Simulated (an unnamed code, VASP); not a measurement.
# One calculation of Sn, two programs

INCAR

```
ALGO = Fast
EDIFF = 1E-6
ENCUT = 520
GGA = PS
ISIF = 2
ISMEAR = 0
LASPH = True
LCHARG = True
LELF = True
LREAL = False
LVHAR = True
LWAVE = False
NBANDS = 21
NELM = 60
PREC = Accurate
SIGMA = 0.15
```

The input KPOINTS:

```
k-points
0
Gamma
  12 12 12
```

Contents of POSCAR:

```
Sn
1.0
   -2.9099000275      2.9099000275      1.5869856508
    2.9099000275     -2.9099000275      1.5869856508
    2.9099000275      2.9099000275     -1.5869856508
Sn
2
Direct
    0.7083468903      0.2551455326      0.5312398111
    0.0416531097     -0.0051455326     -0.0312398111
```

Input for the unnamed code:

```yaml
crystal:
  lattice:
    - [-2.9099000275, 2.9099000275, 1.5869856508]
    - [2.9099000275, -2.9099000275, 1.5869856508]
    - [2.9099000275, 2.9099000275, -1.5869856508]
  atoms:
    - { symbol: Sn, position: [0.7083468903, 0.2551455326, 0.5312398111] }
    - { symbol: Sn, position: [0.0416531097, -0.0051455326, -0.0312398111] }
basis:
  ecutwfc: 420
kpoints:
  mp_grid: { grid: [12, 12, 12] }
hamiltonian:
  xc: pbesol
scf:
  occupations: { method: gaussian, width: 0.15 }
output:
  forces: true
  stress: true
  eigenvalues: true
  write_density: true
  write_potential: true
  elf: true
  volumetric_format: npy
```

Change from the starting cell: all atoms moved at random, sigma 0.25 Å a component.

Alike in both runs: task single point; functional PBEsol; k mesh 12 × 12 × 12; occupations gaussian, width 0.15 eV; no spin polarisation.

|  | VASP | unnamed code |
| --- | --- | --- |
| version | VASP 6.6.1 | unnamed code |
| potentials or method | VASP PAW PBE potentials, release 64 (Sn_d) | scalar-relativistic, plane waves, PAW |
| plane-wave cutoff (eV) | 520 | 420 |
| valence electrons in the cell | 28 | 28 |

|  | VASP | unnamed code | unnamed code less VASP |
| --- | --- | --- | --- |
| gap on the k mesh at the Fermi level (eV) | none | none | - |
| pressure (GPa) | 4.5 | 4.5 | +0.04 |
| traceless stress, the component that is largest in VASP (GPa) | 5.97 | 5.98 | +0.002 |
| rms of the force components (eV/Å) | 1.180 | 1.178 | -0.0019 |

VASP's potentials were made for PBE, not for PBEsol. Atom by atom the forces differ by 0.002 eV/Å (rms over components). A gap of «none» marks a metal or a gap that the smearing closes.

Cost of the runs:

- unnamed code: 14 s of wall time on 2 threads of an Intel Xeon 6975P-C (Granite Rapids), started by `dft run input.yaml --threads 2 --pin off --max-ram 5120MiB --backend cpu --events-out ev --progress --plain --runs-dir out`.

Each run was timed once on a host shared with other jobs, which can slow it. A run may also have computed things that aren't shown. The unnamed code was a development build.
